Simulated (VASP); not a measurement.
# PtSe2: single point with PBE

PtSe2:

```
Pt Se
1.0
     3.77301    0.00000    0.00000
    -1.88650    3.26752    0.00000
     0.00000    0.00000    5.12861
Pt Se
1 2
Direct
  0.00000 0.00000 0.00000
  0.33333 0.66667 0.25000
  0.66667 0.33333 0.75000
```

- Program: VASP 6.6.1
- Task: single point
- Functional: PBE
- Potentials or basis: VASP PAW PBE potentials, release 64 (Pt, Se)
- Cutoff: 500 eV
- k mesh: 9 × 9 × 6
- Occupations: fermi-dirac, width 0.1 eV
- Spin: no spin polarisation

The pressure is 2.1 GPa and the largest force is 0.110 eV/Å. The band gap on the k mesh is zero (bands 11 and 12 overlap by 0.37 eV).

Forces in eV/Å, atoms in the order of the input:
```
Pt   0.000  0.000  0.000
Se   0.000  0.000  0.110
Se   0.000  0.000 -0.110
```

Stress tensor (GPa, compression positive):
```
2.15 0.00 0.00
0.00 2.15 0.00
0.00 0.00 1.90
```

Levels at points of the mesh, in eV from the Fermi level:
```tsv
k point	band 7	band 8	band 9	band 10	band 11	band 12	band 13	band 14	band 15	band 16
(0.00, 0.00, 0.00)	-3.77	-2.43	-0.99	-0.99	0.42	1.43	1.43	3.74	3.97	7.33
(0.00, 0.00, 0.50)	-3.79	-2.77	-1.69	-1.41	-1.41	2.21	2.21	4.86	6.10	6.80
```

Wall time 47 s on 1 thread of Intel Xeon 8481C, with other jobs on the host, peak memory 0.22 GiB.

Caveat: spin-orbit coupling is left out, which moves the levels of the heavy elements.
